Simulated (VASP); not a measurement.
**Cu3Ni: single point with PBE**

The system is Cu3Ni.

```
CELL_PARAMETERS angstrom
2.53193 0.00000 0.00000
-1.26597 2.19272 0.00000
0.00000 0.00000 8.38310
ATOMIC_POSITIONS crystal
Cu 0.33333 0.66667 0.75337
Cu 0.33333 0.66667 0.24663
Cu 0.66667 0.33333 0.50000
Ni 0.66667 0.33333 0.00000
```

```
Program                : VASP 6.6.1
Task                   : single point
Functional             : PBE
Potentials or basis    : VASP PAW PBE potentials, release 64 (Cu, Ni)
Cutoff                 : 520 eV
k mesh                 : 24 × 24 × 6
Occupations            : gaussian, width 0.1 eV
Spin                   : no spin polarisation
Dipole correction      : no
Further INCAR settings : ALGO = Fast; EDIFF = 1e-07; NBANDS = 30
```

```json
{
  "Pressure": "0.5 GPa",
  "Largest force": "0.016 eV/Å",
  "Band gap on the k mesh": "zero (an odd number of electrons rules out a gap without spin polarisation)"
}
```

Forces on the atoms (eV/Å):
```
Cu   0.000  0.000  0.016
Cu   0.000  0.000 -0.016
Cu   0.000  0.000  0.000
Ni   0.000  0.000  0.000
```

Stress tensor (GPa, compression positive):
```
0.53 0.00 0.00
0.00 0.53 0.00
0.00 0.00 0.43
```

Levels at points of the mesh, in eV from the Fermi level:
```tsv
k point	band 18	band 19	band 20	band 21	band 22	band 23	band 24	band 25	band 26	band 27
(0.00, 0.00, 0.00)	-1.79	-1.79	-1.33	-1.33	-0.84	-0.37	-0.37	4.14	12.54	12.77
(0.50, 0.00, 0.00)	-1.15	-0.55	0.08	0.54	0.76	0.88	2.21	5.25	5.58	8.20
(0.00, 0.00, 0.50)	-1.88	-1.88	-1.82	-1.32	-1.32	-0.37	-0.37	6.82	7.54	18.76
(0.50, 0.00, 0.50)	-1.17	-0.57	-0.02	0.08	0.53	1.51	2.22	6.11	6.12	6.63
```

Run time: 9.2 min on 1 thread of AMD EPYC 7R43 64-Core Processor (Zen 3), with other jobs on the host, peak memory 0.35 GiB.

Spin polarisation is off, so any magnetic state and its effect on volume and gap are missing.
